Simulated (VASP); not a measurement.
# Br (Im-3m) in VASP: further runs, part 2 of 2

VASP 6.6.1. The steps go on from the part before.

### 3 Relaxation of cell and atoms, PBE, target pressure 47 GPa, at which the enthalpy is minimised

File INCAR:

```
SYSTEM = Br
PREC = Accurate ; ENCUT = 500
EDIFF = 1E-7 ; ISMEAR = -1
SIGMA = 0.08 ; LREAL = .FALSE.
LASPH = .TRUE. ; NELM = 120
ALGO = Normal ; ISIF = 3
LWAVE = .FALSE. ; LCHARG = .FALSE.
GGA = PE ; IBRION = 2
NSW = 32 ; EDIFFG = -0.005
PSTRESS = 470.0 ; GGA_COMPAT = .FALSE.
NELMIN = 4
```

File KPOINTS:

```
Automatic mesh
0
G
  17 17 17
  0 0 0
```

File POSCAR:

```
Br
1.0
   -1.6047508995      1.6047508995      1.6047508995
    1.6047508995     -1.6047508995      1.6047508995
    1.6047508995      1.6047508995     -1.6047508995
Br
1
Direct
    0.0000000000      0.0000000000      0.0000000000
```

Potentials or basis: VASP PAW PBE potentials, release 64 (Br).

Launch:

```bash
cat potpaw_PBE.64/Br/POTCAR > POTCAR
mpirun -np 1 vasp_std > vasp.out
```

OUTCAR:

```text
SYSTEM = Br
   PREC = Accurate
   ENCUT = 500
   EDIFF = 1E-7
   ISMEAR = -1
   LREAL = .FALSE.
   LASPH = .TRUE.
   NELM = 120
   ISIF = 3
   GGA = PE
   IBRION = 2
   NSW = 32
   EDIFFG = -0.005
   PSTRESS = 470.0
   NELMIN = 4

 ion  position               nearest neighbor table
   1  0.000  0.000  0.000-

  LATTYP: Found a body centered cubic cell.
 ALAT       =     3.2095017990

  Lattice vectors:

 A1 = (  -1.6047508995,   1.6047508995,   1.6047508995)
 A2 = (   1.6047508995,  -1.6047508995,   1.6047508995)
 A3 = (   1.6047508995,   1.6047508995,  -1.6047508995)

Analysis of symmetry for initial positions (statically):
=====================================================================
 Subroutine PRICEL returns:
 Original cell was already a primitive cell.

 Routine SETGRP: Setting up the symmetry group for a
 body centered cubic supercell.

 Subroutine GETGRP returns: Found 48 space group operations
 (whereof 48 operations were pure point group operations)
 out of a pool of 48 trial point group operations.

The static configuration has the point symmetry O_h .

Analysis of symmetry for dynamics (positions and initial velocities):
=====================================================================
 Subroutine PRICEL returns:
 Original cell was already a primitive cell.

 Routine SETGRP: Setting up the symmetry group for a
 body centered cubic supercell.

 Subroutine GETGRP returns: Found 48 space group operations
 (whereof 48 operations were pure point group operations)
 out of a pool of 48 trial point group operations.

The dynamic configuration has the point symmetry O_h .

 Subroutine INISYM returns: Found 48 space group operations
 (whereof 48 operations are pure point group operations),
 and found     1 'primitive' translations

----------------------------------------------------------------------------------------

                                     Primitive cell

  volume of cell :      16.5304

  direct lattice vectors                    reciprocal lattice vectors
    -1.604750899  1.604750899  1.604750899     0.000000000  0.311574837  0.311574837
     1.604750899 -1.604750899  1.604750899     0.311574837  0.000000000  0.311574837
     1.604750899  1.604750899 -1.604750899     0.311574837  0.311574837  0.000000000

  length of vectors
     2.779510091  2.779510091  2.779510091     0.440633360  0.440633360  0.440633360

  position of ions in fractional coordinates (direct lattice)
     0.000000000  0.000000000  0.000000000

  ion indices of the primitive-cell ions
   primitive index   ion index
                 1           1

----------------------------------------------------------------------------------------

 KPOINTS: Automatic mesh

Automatic generation of k-mesh.
 Grid dimensions read from file:
 generate k-points for:   17   17   17

 Generating k-lattice:

  Cartesian coordinates                     Fractional coordinates (reciprocal lattice)
[... 39 lines left out ...]
  0.411765  0.117647  0.000000     48.000000
  0.176471  0.176471  0.000000     24.000000
 [... further k-points ...]
   k-points           NKPTS =    165   k-points in BZ     NKDIM =    165   number of bands    NBANDS=      7
   number of dos      NEDOS =    301   number of ions     NIONS =      1
   total plane-waves  NPLWV =   8000
   dimension x,y,z NGX =    20 NGY =   20 NGZ =   20
   dimension x,y,z NGXF=    40 NGYF=   40 NGZF=   40
   ions per type =               1
   NGX,Y,Z   is equivalent  to a cutoff of  11.96, 11.96, 11.96 a.u.
   NGXF,Y,Z  is equivalent  to a cutoff of  23.92, 23.92, 23.92 a.u.
 SYSTEM =  Br
   PREC   = accura    normal or accurate (medium, high low for compatibility)
   ISTART =      0    job   : 0-new  1-cont  2-samecut
   ICHARG =      2    charge: 1-file 2-atom 10-const
   ISPIN  =      1    spin polarized calculation?
   LNONCOLLINEAR =      F non collinear calculations
   LSORBIT =      F    spin-orbit coupling
   LASPH  =      T    aspherical Exc in radial PAW
   ENCUT  =  500.0 eV  36.75 Ry    6.06 a.u.   5.07  5.07  5.07*2*pi/ulx,y,z
   NELM   =    120;   NELMIN=  4; NELMDL= -5     # of ELM steps
   EDIFF  = 0.1E-06   stopping-criterion for ELM
   LREAL  =      F    real-space projection
   EDIFFG = -.5E-02   stopping-criterion for IOM
   NSW    =     32    number of steps for IOM
   IBRION =      2    ionic relax: 0-MD 1-quasi-New 2-CG
   NFREE  =      1    steps in history (QN), initial steepest desc. (CG)
   ISIF   =      3    stress and relaxation
   ISYM   =      2    0-nonsym 1-usesym 2-fastsym
   POTIM  = 0.5000    time-step for ionic-motion
   TEBEG  =    0.0;   TEEND  =   0.0 temperature during run
   PSTRESS=  470.0 pullay stress
   NELECT =       7.0000    total number of electrons
   NUPDOWN=      -1.0000    fix difference up-down
   EMIN   =  10.00;   EMAX   =-10.00  energy-range for DOS
   EFERMI =   0.00;   METHOD = LEGACY
   ISMEAR =    -1;   SIGMA  =   0.08  broadening in eV -4-tet -1-fermi 0-gaus
   EFERMI_NEDOS =   21; number of points for ismear=-14 and -15
   IALGO  =     38    algorithm
   IMIX   =      4    mixing-type and parameters
     AMIX     =   0.40;   BMIX     =  1.00
     AMIX_MAG =   1.60;   BMIX_MAG =  1.00
  volume/ion in A,a.u.               =      16.53       111.55
  Fermi-wavevector in a.u.,A,eV,Ry     =   1.229362  2.323158 20.562915  1.511332
  Thomas-Fermi vector in A             =   2.364252
   LORBIT       =      0    0 simple, 1 ext, 2 COOP (PROOUT), +10 PAW based schemes
   GGA     = PE    functional components
   LHFCALC =     F    Hartree Fock is set to
   AEXX    =    0.0000 exact exchange contribution
   IVDW    =     0    specifies the selected vdW correction
   LEPSILON=     F    determine dielectric tensor
   LRPA    =     F    only Hartree local field effects (RPA)
 conjugate gradient relaxation of ions
 non-spin polarized calculation
  energy-cutoff  :      500.00
  volume of cell :       16.53
 maximum number of plane-waves:       430
   NGX = 11   NGY = 11   NGZ = 11

--------------------------------------- Ionic step        1  -------------------------------------------

 number of electron       7.0000001 magnetization

 Free energy of the ion-electron system (eV)
  ---------------------------------------------------
  ext. energy  EPLUGINS =         0.00000000
  ---------------------------------------------------
  free energy    TOTEN  =        -0.09501517 eV

  energy without entropy =       -0.07657111  energy(sigma->0) =       -0.08579314

------------------------ aborting loop because EDIFF is reached ----------------------------------------

  FORCE on cell =-STRESS in cart. coord.  units (eV):
  Direction    XX          YY          ZZ          XY          YZ          ZX
  --------------------------------------------------------------------------------------
  -------------------------------------------------------------------------------------
  Total        4.8563567      4.8563567      4.8563567     -0.0000000     -0.0000000      0.0000000
  in kB      470.6935906    470.6935906    470.6935906     -0.0000000     -0.0000000      0.0000000
  external PRESSURE =       0.6935906 kB  Pullay stress =     470.0000000 kB
[... 61 lines left out ...]
--------------------------------------- Ionic step        3  -------------------------------------------

 number of electron       7.0000001 magnetization

 Free energy of the ion-electron system (eV)
  ---------------------------------------------------
  ext. energy  EPLUGINS =         0.00000000
  ---------------------------------------------------
  free energy    TOTEN  =        -0.09649155 eV

  energy without entropy =       -0.07803933  energy(sigma->0) =       -0.08726544

 E-fermi :   8.0067     XC(G=0): -11.6093

 val. band max:        7.9757791303   @ k =   0.3529   0.1765   0.0000
 cond. band min:       8.0223312145   @ k =  -0.1176   0.1176   0.0588
 fundamental gap:      0.0465520842
 Fermi energy:         8.0067002537

 k-point     1 :       0.0000    0.0000    0.0000
  band No.  band energies     occupation
      1     -11.6958      2.00000
      2       9.8555      0.00000
      3       9.8555      0.00000
      4       9.8555      0.00000
      5      20.0724      0.00000
      6      20.7358      0.00000
      7      20.7358      0.00000
[... 221 lines left out ...]
 k-point    24 :       0.1765    0.1765    0.0000
  band No.  band energies     occupation
      1      -9.5914      2.00000
      2       3.2081      2.00000
      3       6.3157      2.00000
      4       8.5716      0.00171
      5      17.3463      0.00000
      6      18.6325      0.00000
      7      22.9539      0.00000

 [... further k-points ...]

------------------------ aborting loop because EDIFF is reached ----------------------------------------

  FORCE on cell =-STRESS in cart. coord.  units (eV):
  Direction    XX          YY          ZZ          XY          YZ          ZX
  --------------------------------------------------------------------------------------
  -------------------------------------------------------------------------------------
  Total        4.8512792      4.8512792      4.8512792     -0.0000000     -0.0000000      0.0000000
  in kB      470.0584506    470.0584506    470.0584506     -0.0000000     -0.0000000      0.0000000
  external PRESSURE =       0.0584506 kB  Pullay stress =     470.0000000 kB
[... 20 lines left out ...]
  energy  without entropy=       -0.0780393293  energy(sigma->0) =       -0.08726544

  enthalpy is  TOTEN    =         4.7541843789 eV   P V=        4.8506759286

 reached required accuracy - stopping structural energy minimisation
```

OSZICAR:

```text
N       E                     dE             d eps       ncg     rms          rms(c)
DAV:   1     0.211053157268E+02    0.21105E+02   -0.32997E+03  2352   0.789E+02
[... 17 lines left out ...]
   2 F= 0.47541902E+01 E0= 0.47634261E+01  d E =0.472924E-05
       N       E                     dE             d eps       ncg     rms          rms(c)
DAV:   1    -0.965029703686E-01    0.35314E-02   -0.34353E-04  2436   0.143E-01    0.189E-02
DAV:   2    -0.964941607841E-01    0.88096E-05   -0.96221E-06  2660   0.261E-02    0.123E-02
DAV:   3    -0.964914653646E-01    0.26954E-05   -0.83078E-06  2513   0.209E-02    0.113E-02
DAV:   4    -0.964915956349E-01   -0.13027E-06   -0.78606E-08  1848   0.280E-03    0.402E-03
DAV:   5    -0.964915497382E-01    0.45897E-07   -0.16141E-08  1295   0.933E-04
   3 F= 0.47541844E+01 E0= 0.47634105E+01  d E =-.105267E-05
```

CONTCAR:

```text
Br
   1.00000000000000
    -1.6049136269910445    1.6049136269910445    1.6049136269910445
     1.6049136269910445   -1.6049136269910445    1.6049136269910445
     1.6049136269910445    1.6049136269910445   -1.6049136269910445
  Br
     1
Direct
     0.0000000000000000    0.0000000000000000    0.0000000000000000

  0.00000000E+00  0.00000000E+00  0.00000000E+00
```

Run time: 22 s. Hardware: 1 thread of Intel Xeon 8481C, shared host; peak memory 0.14 GiB.

What came out:

```
Free energy                                                : -0.0965 eV
Relaxed volume                                             : 16.54 Å³/atom
Relaxed cell                                               : a = 2.780 Å, b = 2.780 Å, c = 2.780 Å, α = 109.47°, β = 109.47°, γ = 109.47°
Space group after relaxing (to 0.1 Å)                      : Im-3m (No. 229)
Energy change on relaxing (the run minimises the enthalpy) : -1.5 meV/atom
Ionic steps                                                : 3
Pressure after relaxing                                    : 47.0 GPa
Band gap on the k mesh                                     : zero (an odd number of electrons rules out a gap without spin polarisation)
```

Step by step:
```csv
step,energy change (eV),largest force (eV/Å),pressure (GPa),volume (Å³)
1,0.0000,0.0000,47.07,16.53
2,-0.0050,0.0000,46.85,16.55
3,-0.0015,0.0000,47.01,16.54
```

Final structure:
```xyz
1
Lattice="-1.6049 1.6049 1.6049 1.6049 -1.6049 1.6049 1.6049 1.6049 -1.6049" Properties=species:S:1:pos:R:3 pbc="T T T"
Br    0.0000    0.0000    0.0000
```

Levels at points of the mesh, in eV from the Fermi level:
```
           k point  band 1  band 2  band 3  band 4  band 5  band 6  band 7
(0.00, 0.00, 0.00)  -19.70    1.85    1.85    1.85   12.07   12.73   12.73
```

Caveat: the cell is relaxed towards a set pressure, so the run minimises the enthalpy, not the energy; an odd number of electrons without spin polarisation forces a metal; a magnetic or distorted state may lie lower.

The gap in the log of VASP goes by the Fermi energy; the results here count the filled bands.